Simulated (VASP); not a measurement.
# Y (P6_3/mmc) in VASP: notebook

The runs below take Y through relaxation of cell and atoms, with r2SCAN.

All numbers are computed with VASP 6.6.1; they aren't measurements. Logs are shortened: lines on timing, memory, paths and dates and some standing lists are left out, and cuts for length are marked.

### 1 The cell of the first run

Symmetry: P6_3/mmc, No. 194, hexagonal system. The conventional cell has a = 3.647 Å, b = 3.647 Å, c = 5.731 Å, α = 90.00°, β = 90.00°, γ = 120.00°. Within 4.7 Å of Y (site symmetry -6m2) lie 12 Y at 3.56 to 3.65 Å.

### 2 Relaxation of cell and atoms, r2SCAN, target pressure 10 GPa, at which the enthalpy is minimised

File POSCAR:

```
Y
1.0
    3.6474000000      0.0000000000      0.0000000000
   -1.8237000000      3.1587410578      0.0000000000
    0.0000000000      0.0000000000      5.7306000000
Y
2
Direct
    0.6666666667      0.3333333333      0.7500000000
    0.3333333333      0.6666666667      0.2500000000
```

File INCAR.step1:

```
ALGO     = Normal         # electronic algorithm
EDIFF    = 1E-4           # SCF threshold, eV
ENCUT    = 600            # plane-wave cutoff, eV
GGA      = PE             # functional
ISMEAR   = -1             # smearing method
LASPH    = T              # aspherical terms in the spheres
LCHARG   = F              # write CHGCAR
LREAL    = F              # projectors in reciprocal space
LWAVE    = T              # write WAVECAR
NELM     = 100            # most SCF steps
PREC     = Accurate       # precision mode
SIGMA    = 0.05           # smearing width, eV
```

File INCAR.step2:

```
ALGO     = Normal         # electronic algorithm
EDIFF    = 1E-6           # SCF threshold, eV
EDIFFG   = -0.01          # ionic threshold
ENCUT    = 600            # plane-wave cutoff, eV
IBRION   = 2              # ionic algorithm
ISIF     = 3              # what is computed and relaxed
ISMEAR   = -1             # smearing method
ISTART   = 1            
LASPH    = T              # aspherical terms in the spheres
LCHARG   = F              # write CHGCAR
LMIXTAU  = T            
LREAL    = F              # projectors in reciprocal space
LWAVE    = F              # write WAVECAR
METAGGA  = R2SCAN         # meta-GGA
NELM     = 100            # most SCF steps
NSW      = 60             # ionic steps
PREC     = Accurate       # precision mode
PSTRESS  = 100.0        
SIGMA    = 0.05           # smearing width, eV
```

File KPOINTS:

```
k-points
0
Gamma
  8 8 5
```

Potentials or basis: VASP PAW PBE potentials, release 64 (Y_sv).

The run is started by

```
$ cat potpaw_PBE.64/Y_sv/POTCAR > POTCAR
$ cp INCAR.step1 INCAR
$ mpirun -np 1 vasp_std > vasp.out
$ cp INCAR.step2 INCAR
$ mpirun -np 1 vasp_std > vasp.out
```

OUTCAR:

```text
EDIFF = 1E-6
   EDIFFG = -0.01
   ENCUT = 600
   IBRION = 2
   ISIF = 3
   ISMEAR = -1
   ISTART = 1
   LASPH = T
   LREAL = F
   METAGGA = R2SCAN
   NELM = 100
   NSW = 60
   PREC = Accurate
   PSTRESS = 100.0

 ion  position               nearest neighbor table
   1  0.667  0.333  0.750-   2 3.56   2 3.56   2 3.56   2 3.56   2 3.56   2 3.56
   2  0.333  0.667  0.250-   1 3.56   1 3.56   1 3.56   1 3.56   1 3.56   1 3.56

  LATTYP: Found a hexagonal cell.
 ALAT       =     3.6474000000
 C/A-ratio  =     1.5711465702

  Lattice vectors:

 A1 = (   3.6474000000,   0.0000000000,   0.0000000000)
 A2 = (  -1.8237000000,   3.1587410578,   0.0000000000)
 A3 = (   0.0000000000,   0.0000000000,   5.7306000000)

Analysis of symmetry for initial positions (statically):
=====================================================================
 Subroutine PRICEL returns:
 Original cell was already a primitive cell.

 Routine SETGRP: Setting up the symmetry group for a
 hexagonal supercell.

 Subroutine GETGRP returns: Found 24 space group operations
 (whereof 12 operations were pure point group operations)
 out of a pool of 24 trial point group operations.

The static configuration has the point symmetry D_3d.
 The point group associated with its full space group is D_6h.

Analysis of symmetry for dynamics (positions and initial velocities):
=====================================================================
 Subroutine PRICEL returns:
 Original cell was already a primitive cell.

 Routine SETGRP: Setting up the symmetry group for a
 hexagonal supercell.

 Subroutine GETGRP returns: Found 24 space group operations
 (whereof 12 operations were pure point group operations)
 out of a pool of 24 trial point group operations.

The dynamic configuration has the point symmetry D_3d.
 The point group associated with its full space group is D_6h.

 Subroutine INISYM returns: Found 24 space group operations
 (whereof 12 operations are pure point group operations),
 and found     1 'primitive' translations

----------------------------------------------------------------------------------------

                                     Primitive cell

  volume of cell :      66.0233

  direct lattice vectors                    reciprocal lattice vectors
     3.647400000  0.000000000  0.000000000     0.274167900  0.158290911  0.000000000
    -1.823700000  3.158741058  0.000000000     0.000000000  0.316581822  0.000000000
     0.000000000  0.000000000  5.730600000     0.000000000  0.000000000  0.174501797

  length of vectors
     3.647400000  3.647400000  5.730600000     0.316581822  0.316581822  0.174501797

  position of ions in fractional coordinates (direct lattice)
     0.666666667  0.333333333  0.750000000
     0.333333333  0.666666667  0.250000000

  ion indices of the primitive-cell ions
   primitive index   ion index
                 1           1
                 2           2

----------------------------------------------------------------------------------------

 KPOINTS: k-points

Automatic generation of k-mesh.
 Grid dimensions read from file:
 generate k-points for:    8    8    5

 Generating k-lattice:

  Cartesian coordinates                     Fractional coordinates (reciprocal lattice)
     0.034270988  0.019786364  0.000000000     0.125000000 -0.000000000  0.000000000
     0.000000000  0.039572728  0.000000000     0.000000000  0.125000000  0.000000000
     0.000000000  0.000000000  0.034900359     0.000000000  0.000000000  0.200000000

  Length of vectors
     0.039572728  0.039572728  0.034900359

  Shift w.r.t. Gamma in fractional coordinates (k-lattice)
     0.000000000  0.000000000  0.000000000

 Subroutine IBZKPT returns following result:
 ===========================================

 Found     30 irreducible k-points:

 Following reciprocal coordinates:
            Coordinates               Weight
  0.000000  0.000000  0.000000      1.000000
  0.125000  0.000000  0.000000      6.000000
  0.250000  0.000000  0.000000      6.000000
  0.375000 -0.000000  0.000000      6.000000
  0.500000  0.000000  0.000000      3.000000
  0.125000  0.125000  0.000000      6.000000
[... 16 lines left out ...]
  0.250000  0.000000  0.400000     12.000000
  0.375000 -0.000000  0.400000     12.000000
 [... further k-points ...]
   k-points           NKPTS =     30   k-points in BZ     NKDIM =     30   number of bands    NBANDS=     15
   number of dos      NEDOS =    301   number of ions     NIONS =      2
   total plane-waves  NPLWV =  43200
   dimension x,y,z NGX =    30 NGY =   30 NGZ =   48
   dimension x,y,z NGXF=    60 NGYF=   60 NGZF=   96
   ions per type =               2
   NGX,Y,Z   is equivalent  to a cutoff of  13.67, 13.67, 13.92 a.u.
   NGXF,Y,Z  is equivalent  to a cutoff of  27.35, 27.35, 27.85 a.u.
 SYSTEM =  unknown system
   PREC   = accura    normal or accurate (medium, high low for compatibility)
   ISTART =      1    job   : 0-new  1-cont  2-samecut
   ICHARG =      0    charge: 1-file 2-atom 10-const
   ISPIN  =      1    spin polarized calculation?
   LNONCOLLINEAR =      F non collinear calculations
   LSORBIT =      F    spin-orbit coupling
   LASPH  =      T    aspherical Exc in radial PAW
   ENCUT  =  600.0 eV  44.10 Ry    6.64 a.u.   7.28  7.28 11.45*2*pi/ulx,y,z
   NELM   =    100;   NELMIN=  2; NELMDL=  0     # of ELM steps
   EDIFF  = 0.1E-05   stopping-criterion for ELM
   LREAL  =      F    real-space projection
   EDIFFG = -.1E-01   stopping-criterion for IOM
   NSW    =     60    number of steps for IOM
   IBRION =      2    ionic relax: 0-MD 1-quasi-New 2-CG
   NFREE  =      1    steps in history (QN), initial steepest desc. (CG)
   ISIF   =      3    stress and relaxation
   ISYM   =      2    0-nonsym 1-usesym 2-fastsym
   POTIM  = 0.5000    time-step for ionic-motion
   TEBEG  =    0.0;   TEEND  =   0.0 temperature during run
   PSTRESS=  100.0 pullay stress
   NELECT =      22.0000    total number of electrons
   NUPDOWN=      -1.0000    fix difference up-down
   EMIN   =  10.00;   EMAX   =-10.00  energy-range for DOS
   EFERMI =   0.00;   METHOD = LEGACY
   ISMEAR =    -1;   SIGMA  =   0.05  broadening in eV -4-tet -1-fermi 0-gaus
   EFERMI_NEDOS =   21; number of points for ismear=-14 and -15
   IALGO  =     38    algorithm
   IMIX   =      4    mixing-type and parameters
     AMIX     =   0.40;   BMIX     =  1.00
     AMIX_MAG =   1.60;   BMIX_MAG =  1.00
  volume/ion in A,a.u.               =      33.01       222.77
  Fermi-wavevector in a.u.,A,eV,Ry     =   1.134967  2.144777 17.526345  1.288150
  Thomas-Fermi vector in A             =   2.271671
   LORBIT       =      0    0 simple, 1 ext, 2 COOP (PROOUT), +10 PAW based schemes
   METAGGA = R2SCAN    functional components
   LHFCALC =     F    Hartree Fock is set to
   AEXX    =    0.0000 exact exchange contribution
   IVDW    =     0    specifies the selected vdW correction
   LEPSILON=     F    determine dielectric tensor
   LRPA    =     F    only Hartree local field effects (RPA)
 conjugate gradient relaxation of ions
 non-spin polarized calculation
  energy-cutoff  :      600.00
  volume of cell :       66.02
 maximum number of plane-waves:      2243
 NGX is ok and might be reduce to    30

--------------------------------------- Ionic step        1  -------------------------------------------

 number of electron      22.0000002 magnetization

 Free energy of the ion-electron system (eV)
  ---------------------------------------------------
  ext. energy  EPLUGINS =         0.00000000
  ---------------------------------------------------
  free energy    TOTEN  =       -40.54574673 eV

  energy without entropy =      -40.50741694  energy(sigma->0) =      -40.52658183

 E-fermi :   3.0082     XC(G=0): -10.0485

 val. band max:        2.9855978698   @ k =   0.3750  -0.0000   0.0000
 cond. band min:       3.0114330319   @ k =   0.2500   0.1250   0.0000
 fundamental gap:      0.0258351621
 Fermi energy:         3.0081638826

 k-point     1 :       0.0000    0.0000    0.0000
  band No.  band energies     occupation
      1     -41.1791      2.00000
      2     -41.1015      2.00000
      3     -20.8144      2.00000
      4     -20.3154      2.00000
      5     -20.3154      2.00000
      6     -20.2265      2.00000
      7     -20.2265      2.00000
      8     -20.2009      2.00000
      9      -1.8972      2.00000
     10       1.1321      2.00000
     11       3.7284      0.00000
     12       4.9995      0.00000
     13       4.9995      0.00000
     14       5.3285      0.00000
[... 401 lines left out ...]
      2     -41.1023      2.00000
      3     -20.7243      2.00000
      4     -20.6792      2.00000
      5     -20.3957      2.00000
      6     -20.3700      2.00000
      7     -20.3255      2.00000
      8     -20.3224      2.00000
      9       0.9432      2.00000
     10       1.4408      2.00000
     11       2.9433      1.57078
     12       3.2267      0.02498
     13       4.2851      0.00000
     14       4.4971      0.00000
     15       5.6262      0.00000

 [... further k-points ...]

------------------------ aborting loop because EDIFF is reached ----------------------------------------

  FORCE on cell =-STRESS in cart. coord.  units (eV):
  Direction    XX          YY          ZZ          XY          YZ          ZX
  --------------------------------------------------------------------------------------
  -------------------------------------------------------------------------------------
  Total        0.3977225      0.3977225      0.1297820      0.0000000      0.0000000      0.0000000
  in kB        9.6514648      9.6514648      3.1493972      0.0000000      0.0000000      0.0000000
  external PRESSURE =     -92.5158911 kB  Pullay stress =     100.0000000 kB
[... 97 lines left out ...]
  energy  without entropy=      -40.1853219631  energy(sigma->0) =      -40.20380250

  enthalpy is  TOTEN    =       -36.7601997528 eV   P V=        3.4620832909

[... ionic steps 4 to 7 ...]

--------------------------------------- Ionic step        8  -------------------------------------------

 number of electron      21.9999999 magnetization

------------------------ aborting loop because EDIFF is reached ----------------------------------------
[... 71 lines left out ...]
--------------------------------------- Ionic step       10  -------------------------------------------

 number of electron      21.9999999 magnetization

 Free energy of the ion-electron system (eV)
  ---------------------------------------------------
  ext. energy  EPLUGINS =         0.00000000
  ---------------------------------------------------
  free energy    TOTEN  =       -40.21760644 eV

  energy without entropy =      -40.18029167  energy(sigma->0) =      -40.19894906

 E-fermi :   3.9047     XC(G=0): -10.8100

 val. band max:        3.8998373790   @ k =   0.2500   0.0000   0.4000
 cond. band min:       3.9367140875   @ k =   0.3750   0.2500   0.4000
 fundamental gap:      0.0368767085
 Fermi energy:         3.9046635737

 k-point     1 :       0.0000    0.0000    0.0000
  band No.  band energies     occupation
      1     -39.8560      2.00000
      2     -39.6894      2.00000
      3     -19.7759      2.00000
      4     -18.8961      2.00000
      5     -18.8961      2.00000
      6     -18.7412      2.00000
      7     -18.7412      2.00000
      8     -18.6921      2.00000
      9      -1.1768      2.00000
     10       1.7576      2.00000
     11       5.3966      0.00000
     12       6.0279      0.00000
     13       6.0279      0.00000
     14       6.5219      0.00000
[... 401 lines left out ...]
      2     -39.6941      2.00000
      3     -19.6181      2.00000
      4     -19.5381      2.00000
      5     -19.0310      2.00000
      6     -18.9899      2.00000
      7     -18.9101      2.00000
      8     -18.9003      2.00000
      9       1.7383      2.00000
     10       2.2124      2.00000
     11       3.7575      1.89991
     12       4.2115      0.00432
     13       5.5051      0.00000
     14       5.7863      0.00000
     15       6.8065      0.00000

 [... further k-points ...]

------------------------ aborting loop because EDIFF is reached ----------------------------------------

  FORCE on cell =-STRESS in cart. coord.  units (eV):
  Direction    XX          YY          ZZ          XY          YZ          ZX
  --------------------------------------------------------------------------------------
  -------------------------------------------------------------------------------------
  Total        3.4627070      3.4627070      3.4746964      0.0000000      0.0000000      0.0000000
  in kB      100.1557205    100.1557205    100.5025033      0.0000000      0.0000000      0.0000000
  external PRESSURE =       0.2713148 kB  Pullay stress =     100.0000000 kB
[... 21 lines left out ...]
  energy  without entropy=      -40.1802916731  energy(sigma->0) =      -40.19894906

  enthalpy is  TOTEN    =       -36.7602832454 eV   P V=        3.4573231981

 reached required accuracy - stopping structural energy minimisation
```

Wall time 17 min (1 thread of Intel Xeon Platinum 8259CL at 2.50GHz (Skylake/Cascade Lake), shared host); peak memory 0.26 GiB.

Results:

```yaml
Free_energy: -40.2176 eV
Relaxed_volume: 27.70 Å³/atom
Relaxed_cell: a = 3.449 Å, b = 3.449 Å, c = 5.376 Å, α = 90.00°, β = 90.00°, γ = 120.00°
Space_group_after_relaxing_to_0.1_Å: P6_3/mmc (No. 194)
Energy_change_on_relaxing_the_run_minimises_the_enthalpy: +164.1 meV/atom
Ionic_steps: 10
Pressure_after_relaxing: 10.0 GPa
Band_gap_on_the_k_mesh: zero (bands 11 and 12 overlap by 1.93 eV)
```

Step by step:
```tsv
step	energy change (eV)	largest force (eV/Å)	pressure (GPa)	volume (Å³)
1	0.0000	0.0000	0.75	66.02
2	0.8443	0.0000	18.37	49.43
3	0.3235	0.0000	9.93	55.47
4	0.3359	0.0000	10.21	55.27
5	0.3192	0.0000	9.85	55.54
6	0.3265	0.0000	9.95	55.42
7	0.3274	0.0000	10.00	55.40
8	0.3270	0.0000	9.97	55.41
9	0.3274	0.0000	10.00	55.40
10	0.3281	0.0000	10.03	55.39
```

Final structure:
```
CELL_PARAMETERS angstrom
3.44930 0.00000 0.00000
-1.72465 2.98718 0.00000
0.00000 0.00000 5.37597
ATOMIC_POSITIONS crystal
Y 0.66667 0.33333 0.75000
Y 0.33333 0.66667 0.25000
```

Caveat: the cell is relaxed towards a set pressure, so the run minimises the enthalpy, not the energy; the volume moved by over 15 % at a fixed basis, so the end points are rough; the PAW data sets were made with another functional, which shifts forces and pressure a little.

### 3 Relaxation of cell and atoms, r2SCAN, target pressure 20 GPa, at which the enthalpy is minimised

POSCAR is that of step 2.

INCAR.step1, as its differences from that of step 2:

```diff
@@ -9,3 +9,3 @@
 LWAVE    = T              # write WAVECAR
-NELM     = 100            # most SCF steps
+NELM     = 60             # most SCF steps
 PREC     = Accurate       # precision mode
```

INCAR.step2, as its differences from that of step 2:

```diff
@@ -14,6 +14,6 @@
 METAGGA  = R2SCAN         # meta-GGA
-NELM     = 100            # most SCF steps
+NELM     = 60             # most SCF steps
 NSW      = 60             # ionic steps
 PREC     = Accurate       # precision mode
-PSTRESS  = 100.0        
+PSTRESS  = 200.0        
 SIGMA    = 0.05           # smearing width, eV
```

KPOINTS is that of step 2.

Potentials or basis: VASP PAW PBE potentials, release 64 (Y_sv).

The run is started by

```
$ cat potpaw_PBE.64/Y_sv/POTCAR > POTCAR
$ cp INCAR.step1 INCAR
$ mpirun -np 1 vasp_std > vasp.out
$ cp INCAR.step2 INCAR
$ mpirun -np 1 vasp_std > vasp.out
```

It took 15 min on 1 thread of Intel Xeon Platinum 8259CL at 2.50GHz (Skylake/Cascade Lake), shared host; peak memory 0.26 GiB.

The run converged. Its results:

```
Free energy                                                : -39.5936 eV
Relaxed volume                                             : 24.26 Å³/atom
Relaxed cell                                               : a = 3.295 Å, b = 3.295 Å, c = 5.160 Å, α = 90.00°, β = 90.00°, γ = 120.00°
Space group after relaxing (to 0.1 Å)                      : P6_3/mmc (No. 194)
Energy change on relaxing (the run minimises the enthalpy) : +476.1 meV/atom
Ionic steps                                                : 7
Pressure after relaxing                                    : 20.0 GPa
Band gap on the k mesh                                     : zero (bands 11 and 12 overlap by 2.63 eV)
```

The path:
```tsv
step	energy change (eV)	largest force (eV/Å)	pressure (GPa)	volume (Å³)
1	0.0000	0.0000	0.75	66.02
2	4.2326	0.0000	64.17	34.91
3	0.8143	0.0000	17.89	49.69
4	0.9375	0.0000	19.78	48.65
5	0.9766	0.0000	20.36	48.33
6	0.9332	0.0000	19.73	48.68
7	0.9521	0.0000	20.02	48.53
```

Final structure:
```cif
data_structure
_symmetry_space_group_name_H-M 'P 1'
_symmetry_Int_Tables_number 1
_cell_length_a 3.2954
_cell_length_b 3.2954
_cell_length_c 5.1600
_cell_angle_alpha 90.000
_cell_angle_beta 90.000
_cell_angle_gamma 120.000
_cell_volume 48.53
loop_
_atom_site_label
_atom_site_type_symbol
_atom_site_fract_x
_atom_site_fract_y
_atom_site_fract_z
_atom_site_occupancy
Y1 Y 0.66667 0.33333 0.75000 1
Y2 Y 0.33333 0.66667 0.25000 1
```

Levels at points of the mesh, in eV from the Fermi level:
| k point | band 9 | band 10 | band 11 | band 12 | band 13 | band 14 |
| --- | --- | --- | --- | --- | --- | --- |
| (0.00, 0.00, 0.00) | -5.13 | -2.40 | 2.18 | 2.19 | 2.19 | 2.71 |
| (0.50, 0.00, 0.00) | -1.97 | -1.72 | -1.42 | 0.64 | 1.82 | 2.19 |

Caveat: the cell is relaxed towards a set pressure, so the run minimises the enthalpy, not the energy; the volume moved by over 15 % at a fixed basis, so the end points are rough; the PAW data sets were made with another functional, which shifts forces and pressure a little.

The gap in the log of VASP goes by the Fermi energy; the results here count the filled bands.